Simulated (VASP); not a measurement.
A run of VASP 6.6.1 is set up as follows.

The input INCAR:

```
PREC = Accurate ; ENCUT = 520
EDIFF = 1E-6 ; ISMEAR = 0
SIGMA = 0.05 ; LREAL = F
LASPH = T ; NELM = 60
ALGO = Normal ; ISIF = 2
LWAVE = F ; LCHARG = F
GGA = PE ; NBANDS = 16
```

Contents of KPOINTS:

```
Automatic mesh
0
Gamma
  12 12 12
```

Contents of POSCAR:

```
MnS
1.0
    0.0000000000      2.3440500000      2.3440500000
    2.3440500000      0.0000000000      2.3440500000
    2.3440500000      2.3440500000      0.0000000000
Mn S
1 1
Direct
    0.0000000000      0.0000000000      0.0000000000
    0.5000000000      0.5000000000      0.5000000000
```

Potentials or basis: VASP PAW PBE potentials, release 64 (Mn_pv, S).

The run is started by

```console
$ cat potpaw_PBE.64/Mn_pv/POTCAR potpaw_PBE.64/S/POTCAR > POTCAR
$ mpirun -np 1 vasp_std > vasp.out
```

Q: What does it give for the pressure?

A: 0.6 GPa.

Caveat: the run has no spin polarisation; semilocal functionals often make such compounds metallic where correlation or magnetic order opens a gap, which also shifts bond lengths. Spin polarisation is off, so any magnetic state and its effect on volume and gap are missing.

The PBE single point behind this (2 atoms in its input) needed 56 s on one MPI rank of Intel Xeon Platinum 8259CL (Skylake/Cascade Lake). The host was shared with other jobs, which can slow a run.
